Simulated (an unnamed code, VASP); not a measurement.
# Two plane-wave programs on Si2W

```
CELL_PARAMETERS angstrom
-1.61654 1.61654 3.77318
1.61654 -1.61654 3.77318
1.61654 1.61654 -3.77318
ATOMIC_POSITIONS crystal
Si 0.33466 0.33466 0.00000
Si 0.66534 0.66534 0.00000
W 0.00000 0.00000 0.00000
```

Alike in both runs: task single point; functional LDA; k mesh 18 × 18 × 18; occupations gaussian, width 0.15 eV; no spin polarisation.

|  | VASP | unnamed code |
| --- | --- | --- |
| version | VASP 6.6.1 | unnamed code |
| potentials or method | VASP PAW LDA potentials, release 64 (Si, W_sv) | scalar-relativistic, plane waves, PAW |
| plane-wave cutoff (eV) | 520 | 420 |
| valence electrons in the cell | 22 | 22 |

The unnamed code gave:

- gap on the k mesh at the Fermi level (eV): none
- pressure (GPa): 1.5
- traceless stress, the component that is largest in VASP (GPa): 13.92

Task: What did VASP give for the same quantities?

Result: gap on the k mesh at the Fermi level (eV): none; pressure (GPa): 2.2; traceless stress, the component that is largest in VASP (GPa): 13.99.

The unnamed code warns that its potentials were made for another functional, while VASP's fit it. LDA's correlation is that of Perdew and Zunger in VASP and of Perdew and Wang (1992) in the unnamed code. A gap of «none» marks a metal or a gap that the smearing closes.

Spin-orbit coupling is off throughout.

Time and hardware:

|  | VASP | unnamed code |
| --- | --- | --- |
| wall time | not given | 15 s |
| run on | 1 core | 2 threads |
| processor | Intel Xeon 8259CL | Arm Neoverse N1 |
| launch command | `mpirun -np 1 vasp_std > vasp.out` | `dft run input.yaml --threads 2 --pin off --max-ram 4096MiB --backend cpu --events-out ev --progress --plain --runs-dir out` |

Each time is that of a single run on a host shared with other jobs, which can slow it. A time includes anything else that the run computed. The unnamed code was a development build. These times show the scale of the cost.
